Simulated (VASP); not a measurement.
Set up this calculation in VASP 6.6.1, as the native input.

- Task: single point
- Functional: PBE
- Potentials or basis: VASP PAW PBE potentials, release 64 (Si, C)
- Cutoff: 520 eV
- k mesh: 2 × 2 × 2
- Occupations: fermi-dirac, width 0.05 eV
- Spin: collinear spin
- Starting moments: [0.0, 0.0, 0.0, 0.0, 0.0, 0.0, 0.0, 0.0, 0.0, 0.0, 0.0, 0.0, 0.0, 0.0, 0.0, 0.0, 1.0] μB
- Dipole correction: no
- Further INCAR settings: ALGO = Normal; EDIFF = 1e-06; NBANDS = 52

The structure of Si16C (a cell with a defect) lies in POSCAR:

```
Si16C
1.0
    0.0000000000      5.4300000000      5.4300000000
    5.4300000000      0.0000000000      5.4300000000
    5.4300000000      5.4300000000      0.0000000000
Si C
16 1
Direct
    0.0246593002      0.0076058932     -0.1430386740
    0.0537108656      0.1237476980      0.0655524862
   -0.1142633517      0.0143738490      0.4956261510
    0.1158747698      0.1882504604      0.4353222836
   -0.0108379374      0.5062523020      0.0031215470
    0.1885819521      0.6840147330      0.0749723757
    0.0486464088      0.5207458564      0.4435635359
    0.0723112339      0.6949815838      0.6406353591
    0.4786095764     -0.0515745856      0.1991068140
    0.6863996317      0.1230294659      0.0774677716
    0.5060405157     -0.0108287293      0.5129650092
    0.5283149171      0.1077440147      0.7429742173
    0.5543646409      0.5210681400     -0.0479005525
    0.6351289134      0.6053867403      0.1714088398
    0.4333701657      0.4793738490      0.5920810313
    0.6812983425      0.6421454880      0.5562338858
    0.3276243094      0.0731675875      0.9966482505
```

One way to write it, as run:

INCAR

```
PREC     = Accurate       # precision mode
ENCUT    = 520            # plane-wave cutoff, eV
EDIFF    = 1E-6           # SCF threshold, eV
ISMEAR   = -1             # smearing method
SIGMA    = 0.05           # smearing width, eV
LREAL    = F              # projectors in reciprocal space
LASPH    = T              # aspherical terms in the spheres
NELM     = 200            # most SCF steps
ALGO     = Normal         # electronic algorithm
ISIF     = 2              # what is computed and relaxed
LWAVE    = F              # write WAVECAR
LCHARG   = F              # write CHGCAR
ISPIN    = 2              # spin polarisation
MAGMOM   = 0 0 0 0 0 0 0 0 0 0 0 0 0 0 0 0 1 # initial moments
LORBIT   = 11             # projections on sites
GGA      = PE             # functional
NBANDS   = 52             # bands
GGA_COMPAT= F
```

KPOINTS

```
Automatic mesh
0
Gamma
  2 2 2
```

Potentials or basis: VASP PAW PBE potentials, release 64 (Si, C).

Run with:

```console
$ cat potpaw_PBE.64/Si/POTCAR potpaw_PBE.64/C/POTCAR > POTCAR
$ mpirun -np 1 vasp_std > vasp.out
```

It gave:

| Property | Result |
| --- | --- |
| Pressure | 0.5 GPa |
| Largest force | 3.394 eV/Å |
| Band gap on the k mesh | zero (filled and empty bands overlap) |
| Net moment | 0.00 μB per cell |
| Valence electrons inside the program's atomic spheres | Si 1.66, 1.65, 1.64, 1.57, 1.70, 1.68, 1.60, 1.67, 1.61 (each value once); C 2.46 |

Caveat: the k points lie up to 0.50 Å⁻¹ apart, too coarse for converged energies and pressures of a metal; the atoms stand as in a frame of molecular dynamics.

It took 12 min on 1 thread of Oxide Virtual Turin-like Processor, with other jobs on the host, peak memory 0.7 GiB.
